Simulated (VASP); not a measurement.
Write the native input for VASP 6.6.1 that does the following.

```yaml
Task: single point
Functional: PBEsol
Dispersion: D3(BJ)
Potentials_or_basis: VASP PAW PBE potentials, release 64 (Mo_sv, S)
Cutoff: 520 eV
k_mesh: 14 × 14 × 3
Occupations: gaussian, width 0.15 eV
Spin: no spin polarisation
Dipole_correction: no
Further_INCAR_settings: ALGO = Normal; EDIFF = 1e-06; NBANDS = 49
```

The structure of MoS2 lies in POSCAR:

```
MoS2
1.0
   -1.5399048628     -2.6671934611      0.0000000000
    1.5399048628     -2.6671934611      0.0000000000
    0.0000000000     -2.2226612176     17.6911508613
Mo S
3 6
Direct
    0.2650801555      0.2650801555      0.1638076268
    0.4618798264      0.4618798264      0.4914884167
    0.6586794973      0.6586794973      0.8191692065
    0.7573000412      0.7573000412      0.5824799012
   -0.0459002879     -0.0459002879      0.9101606910
    0.5605003702      0.5605003702      0.2547991114
    0.9696599407      0.9696599407      0.0728161423
    0.1664596116      0.1664596116      0.4004969321
    0.3632592825      0.3632592825      0.7281777219
```

This cell differs from its parent crystal: the part above a cut slid along it.

One way to write it, as run:

INCAR

```
SYSTEM = MoS2
ALGO = Normal
EDIFF = 1E-6
ENCUT = 520
GGA = PS
ISIF = 2
ISMEAR = 0
IVDW = 12
LASPH = .True.
LCHARG = .False.
LREAL = .False.
LWAVE = .False.
NBANDS = 49
NELM = 100
PREC = Accurate
SIGMA = 0.15
```

KPOINTS

```
k-points
0
Gamma
  14 14 3
  0 0 0
```

Potentials or basis: VASP PAW PBE potentials, release 64 (Mo_sv, S).

The run is started by

```bash
$ cat potpaw_PBE.64/Mo_sv/POTCAR potpaw_PBE.64/S/POTCAR > POTCAR
$ mpirun -np 1 vasp_std > vasp.out
```

It gave:

The pressure is 0.5 GPa, the largest force is 0.415 eV/Å and the band gap on the k mesh is zero (bands 39 and 40 overlap by 0.54 eV). The dispersion energy per atom is -0.407 eV.

Caveat: the cell differs from its parent crystal (the part above a cut slid along it); the PAW data sets were made with another functional, which shifts forces and pressure a little.

It took 8.4 min on 1 thread of Intel(R) Xeon(R) 6975P-C (Granite Rapids) (shared host), peak memory 0.86 GiB.
